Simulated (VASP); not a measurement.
The system is P.

```
CELL_PARAMETERS angstrom
1.61411 -5.35348 0.00000
1.61411 5.35348 0.00000
0.00000 0.00000 4.45088
ATOMIC_POSITIONS crystal
P 0.90414 0.09586 0.58882
P 0.09586 0.90414 0.41118
P 0.59586 0.40414 0.08882
P 0.40414 0.59586 0.91118
```

Base run:

| Item | Value |
| --- | --- |
| Program | VASP 6.6.1 |
| Functional | PBEsol |
| Dispersion | D3(BJ) |
| Potentials or basis | VASP PAW PBE potentials, release 64 (P) |
| Cutoff | 520 eV |
| k mesh | 8 × 8 × 6 |
| Occupations | fermi-dirac, width 0.05 eV |
| Spin | no spin polarisation |

Its results: band gap on the k mesh 0.05 eV; pressure 2.0 GPa; largest force 0.845 eV/Å.

Q: The run is repeated on the same cell with these changes: functional from PBEsol to revPBE; dispersion from D3(BJ) to none. What comes out?

A: Band gap on the k mesh 0.07 eV; pressure 8.4 GPa; largest force 0.856 eV/Å.

Several settings changed at once.

Caveats: the PAW data sets were made with another functional, which shifts forces and pressure a little; the cell stands under pressure (at least some runs).

A k mesh can miss the band edges.

Wall-clock times with 4 atoms in the input: PBEsol+D3(BJ) single point, 94 s; revPBE single point, 1.9 min. They ran on one MPI rank of Intel Xeon Platinum 8375C (Ice Lake). Launch command: `mpirun -np 1 vasp_std > vasp.out`. The times give a sense of scale, and aren't a controlled comparison. The hosts were shared, so the times are rough.
